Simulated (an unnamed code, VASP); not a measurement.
## One calculation of NiO, two programs

INCAR

```
SYSTEM = NiO
PREC = Accurate
ENCUT = 600
EDIFF = 1E-6
ISMEAR = -1
SIGMA = 0.1
LREAL = .FALSE.
LASPH = .TRUE.
NELM = 200
ALGO = Normal
ISIF = 2
LWAVE = .FALSE.
LCHARG = .FALSE.
LMAXMIX = 4
LDAU = .TRUE.
LDAUTYPE = 2
LDAUL = 2 -1
LDAUU = 3.1 0
LDAUJ = 0 0
LDAUPRINT = 1
GGA = RP
NBANDS = 15
GGA_COMPAT = .FALSE.
```

Contents of KPOINTS:

```
Automatic mesh
0
G
  7 7 7
  0 0 0
```

Contents of POSCAR:

```
NiO
1.0
    0.0000000000      2.1005700000      2.1005700000
    2.1005700000      0.0000000000      2.1005700000
    2.1005700000      2.1005700000      0.0000000000
Ni O
1 1
Direct
    0.0000000000      0.0000000000      0.0000000000
    0.5000000000      0.5000000000      0.5000000000
```

Input for the unnamed code:

```yaml
crystal:
  lattice:
    - [0.0, 2.10057, 2.10057]
    - [2.10057, 0.0, 2.10057]
    - [2.10057, 2.10057, 0.0]
  atoms:
    - { symbol: Ni, position: [0.0, 0.0, 0.0] }
    - { symbol: O, position: [0.5, 0.5, 0.5] }
  symmetry: { tolerance: 0.0003 }
kpoints:
  mp_grid: { grid: [7, 7, 7], shift: [0, 0, 0] }
magnetization:
  spin_polarized: false
scf:
  occupations: { method: fermi_dirac }
  mixing: { algorithm: broyden, beta: 0.9 }
hamiltonian:
  pseudopotentials: { kind: paw }
  xc: rpbe
  hubbard:
    projectors: all-electron-ortho-atomic
    sites: [{ species: Ni, l: d, u_eff: 3.1 }]
basis:
  ecutwfc: 500
output:
  forces: true
  stress: true
  eigenvalues: true
  write_density: true
  write_potential: true
  elf: true
  volumetric_format: npy
accuracy: high
```

Alike in both runs: task single point; functional RPBE; k mesh 7 × 7 × 7; no spin polarisation; Hubbard terms Ni d U = 3.1 eV.

|  | VASP | unnamed code |
| --- | --- | --- |
| version | VASP 6.6.1 | unnamed code |
| potentials or method | VASP PAW PBE potentials, release 64 (Ni, O), cutoff 600 eV | PAW plane waves |
| occupations | fermi-dirac, width 0.1 eV | fermi-dirac |
| valence electrons in the cell | 16 | 24 |

|  | VASP | unnamed code | unnamed code less VASP |
| --- | --- | --- | --- |
| gap on the k mesh at the Fermi level (eV) | none | none | - |
| pressure (GPa) | -3.2 | 0.8 | +4.05 |

VASP's potentials were made for PBE, not for RPBE. The programs project onto different local orbitals, so the same U acts differently, and such runs can settle in different states. A gap of «none» marks a metal or a gap that the smearing closes. VASP's potentials hold 16 valence electrons a cell and the unnamed code's 24, so a difference there can come from the potentials and not from the codes. The unnamed code's warnings: filled band counts differ across k points.

The k mesh is coarse, so the values compare programs but aren't converged.

How long it took:

- unnamed code: 1.2 s of wall time on 1 thread of an Intel Xeon 6975P-C (Granite Rapids), started by `dft run input.yaml --threads 1 --pin off --max-ram 2560MiB --backend cpu --events-out ev --progress --plain --runs-dir out`.

Each run was timed once on a host shared with other jobs, which can slow it. A time includes anything else that the run computed. The unnamed code was a development build. These times show the scale of the cost.
